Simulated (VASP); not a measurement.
Runs of VASP 6.6.1 on Pb. The structure is that of space group Fm-3m (No. 225), or close to it. The cells are those of the table. 

```csv
cell,k mesh,smearing,gap on the mesh (eV),pressure (GPa)
"a = 3.565 Å, angles 60.0°, 1 atom",14 × 14 × 14,fermi-dirac 0.15 eV,none,0.0
"a = 3.529 Å, angles 60.0°, 1 atom",14 × 14 × 14,gaussian 0.1 eV,none,(a)
"a = 3.454 Å, angles 60.0°, 1 atom",14 × 14 × 14,gaussian 0.1 eV,none,4.6
"a = 3.565 Å, angles 60.0°, 1 atom",16 × 16 × 16,fermi-dirac 0.15 eV,none,-0.1
```

Alike in all rows: level PBE; potentials or basis VASP PAW PBE potentials, release 64 (Pb_d); no spin polarisation.

Q: Estimate the missing entries.

A: (a) 1.2.

Caveats: spin-orbit coupling is left out, which moves the levels of the heavy elements; the cell stands under pressure (at least some runs).

A k mesh can miss the band edges, and the runs leave out spin-orbit coupling on Pb.

A gap of «none» marks levels without a gap at the run's occupations.

Cost: 4 timed runs behind this (PBE single point) needed 21 to 46 s of wall time each, on one MPI rank of Intel Xeon (Emerald Rapids) or Intel Xeon 8481C. Launch command: `mpirun -np 1 vasp_std > vasp.out`. The hosts were shared with other jobs.
